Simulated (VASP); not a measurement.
A run of VASP 6.6.1:

INCAR

```
SYSTEM = C
  PREC = Accurate
  ENCUT = 600
  EDIFF = 1E-6
  ISMEAR = -1
  SIGMA = 0.1
  LREAL = .False.
  LASPH = .True.
  NELM = 120
  ALGO = Normal
  ISIF = 2
  LWAVE = .False.
  LCHARG = .False.
  GGA = B5
  ALDAX = 1.0
  AGGAX = 1.0
  AGGAC = 1.0
  ALDAC = 0.0
  ISYM = 0
  NBANDS = 11
  GGA_COMPAT = .False.
```

The input KPOINTS:

```
Automatic mesh
0
Gamma
  8 8 2
  0.5 0.5 0.5
```

POSCAR

```
C
1.0
    2.4561701600      0.0000000000      0.0000000000
   -1.2280850800      2.1271057600      0.0000000000
    0.0000000000      0.0000000000      8.5238033600
C
2
Direct
    0.3333333300      0.6666666682      0.0000000000
    0.6666666700      0.3333333318      0.0000000000
```

Potentials or basis: VASP PAW PBE potentials, release 64 (C).

Command:

```console
$ cat potpaw_PBE.64/C/POTCAR > POTCAR
$ mpirun -np 1 vasp_std > vasp.out
```

Hardware: 1 thread of Intel(R) Xeon(R) Platinum 8375C CPU @ 2.90GHz (Ice Lake) (shared host).

Task: Estimate the wall time of this run.

Result: It took 100 s on 1 thread of Intel(R) Xeon(R) Platinum 8375C CPU @ 2.90GHz (Ice Lake), with other jobs on the host, peak memory 0.22 GiB. Counts: scf iterations 17, k points 192.
